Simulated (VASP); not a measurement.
Wanted: the native input for a VASP 6.6.1 run.

```
Task                   : single point
Functional             : PBEsol
Potentials or basis    : VASP PAW PBE potentials, release 64 (In_d, Sb, Al)
Cutoff                 : 400 eV
k mesh                 : 6 × 6 × 4
Occupations            : fermi-dirac, width 0.05 eV
Spin                   : no spin polarisation
Dipole correction      : no
Further INCAR settings : ALGO = Normal; EDIFF = 1e-06; NBANDS = 21
```

The structure of AlInSb2 lies in POSCAR:

```
AlInSb2
1.0
    3.0786230000      3.0786230000      0.0000000000
   -3.0786230000      3.0786230000      0.0000000000
    0.0000000000      0.0000000000      6.4747310000
In Sb Al
1 2 1
Direct
    0.0000000000      0.0000000000      0.0000000000
    0.5000000000      0.0000000000      0.2622590000
    0.0000000000      0.5000000000      0.7622590000
    0.5000000000      0.5000000000      0.5245170000
```

These files were run (other wordings do the same):

INCAR

```
SYSTEM = AlInSb2
PREC = Accurate ; ENCUT = 400
EDIFF = 1E-6 ; ISMEAR = -1
SIGMA = 0.05 ; LREAL = .False.
LASPH = .True. ; NELM = 120
ALGO = Normal ; ISIF = 2
LWAVE = .False. ; LCHARG = .False.
GGA = PS ; NBANDS = 21
GGA_COMPAT = .False.
```

KPOINTS

```
regular mesh
0
Gamma
  6 6 4
  0 0 0
```

Potentials or basis: VASP PAW PBE potentials, release 64 (In_d, Sb, Al).

Run with:

```sh
$ cat potpaw_PBE.64/In_d/POTCAR potpaw_PBE.64/Sb/POTCAR potpaw_PBE.64/Al/POTCAR > POTCAR
$ mpirun -np 1 vasp_std > vasp.out
```

It gave:

The pressure is 2.4 GPa and the largest force is 1.178 eV/Å. The band gap on the k mesh is 0.55 eV.

Caveat: semilocal functionals underestimate gaps, and a narrow one can read as zero; the PAW data sets were made with another functional, which shifts forces and pressure a little; spin-orbit coupling is left out, which moves the levels of the heavy elements.

Wall time 52 s on 1 thread of Intel(R) Xeon(R) Processor (Emerald Rapids) (shared host), peak memory 0.23 GiB.
